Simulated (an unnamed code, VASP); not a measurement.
# Two plane-wave programs on Sr

File INCAR:

```
ALGO = Normal ; EDIFF = 1E-7
ENCUT = 520 ; GGA = CA
ISIF = 2 ; ISMEAR = -1
LASPH = True ; LCHARG = False
LREAL = False ; LWAVE = False
NBANDS = 22 ; NELM = 100
PREC = Accurate ; SIGMA = 0.1
```

File KPOINTS:

```
k-points
0
Gamma
  6 6 9
```

POSCAR

```
Sr
1.0
    6.5762677183      0.0000000000      0.0000000000
   -3.2881338592      5.6952149062      0.0000000000
    0.0000000000      0.0000000000      3.9079738921
Sr
3
Direct
    0.0000000000      0.0000000000      0.0000000000
    0.3333333333      0.6666666667      0.5000000000
    0.6666666667      0.3333333333      0.5000000000
```

Input for the unnamed code:

```yaml
crystal:
  lattice:
    - [6.5762677183, 0.0, 0.0]
    - [-3.2881338592, 5.6952149062, 0.0]
    - [0.0, 0.0, 3.9079738921]
  atoms:
    - { symbol: Sr, position: [0.0, 0.0, 0.0] }
    - { symbol: Sr, position: [0.3333333333, 0.6666666667, 0.5] }
    - { symbol: Sr, position: [0.6666666667, 0.3333333333, 0.5] }
hamiltonian:
  xc: lda
  pseudopotentials:
    kind: paw
    paw:
      Sr: "pseudopotentials/Sr.paw"
basis:
  ecutwfc: 420
  fft_grid_basis: typed
kpoints:
  mp_grid: { grid: [6, 6, 9], shift: [0, 0, 0] }
magnetization:
  spin_polarized: false
scf:
  occupations: { method: fermi_dirac, width: 0.1 }
  lower_state_search: "off"
output:
  stress: true
```

Alike in both runs: task single point; functional LDA; k mesh 6 × 6 × 9; occupations fermi-dirac, width 0.1 eV; no spin polarisation.

|  | VASP | unnamed code |
| --- | --- | --- |
| version | VASP 6.6.1 | unnamed code |
| potentials or method | VASP PAW LDA potentials, release 64 (Sr_sv) | plane waves (420 eV) with PAW, scalar-relativistic |
| plane-wave cutoff (eV) | 520 | 420 |
| valence electrons in the cell | 30 | 30 |

|  | VASP | unnamed code | unnamed code less VASP |
| --- | --- | --- | --- |
| pressure (GPa) | 0.0 | 0.0 | +0.01 |

The unnamed code warns that its potentials were made for another functional, while VASP's fit it. LDA's correlation is that of Perdew and Zunger in VASP and of Perdew and Wang (1992) in the unnamed code.

How long it took:

|  | unnamed code | VASP |
| --- | --- | --- |
| wall time | 3.1 s | not given |
| run on | 2 threads | 1 core |
| processor | Arm Neoverse V2 | Intel Xeon 6975P-C (Granite Rapids) |
| launch command | not recorded | `mpirun -np 1 vasp_std > vasp.out` |

Each time is that of a single run on a shared host, so it is rough. A time includes anything else that the run computed. The unnamed code was a development build.
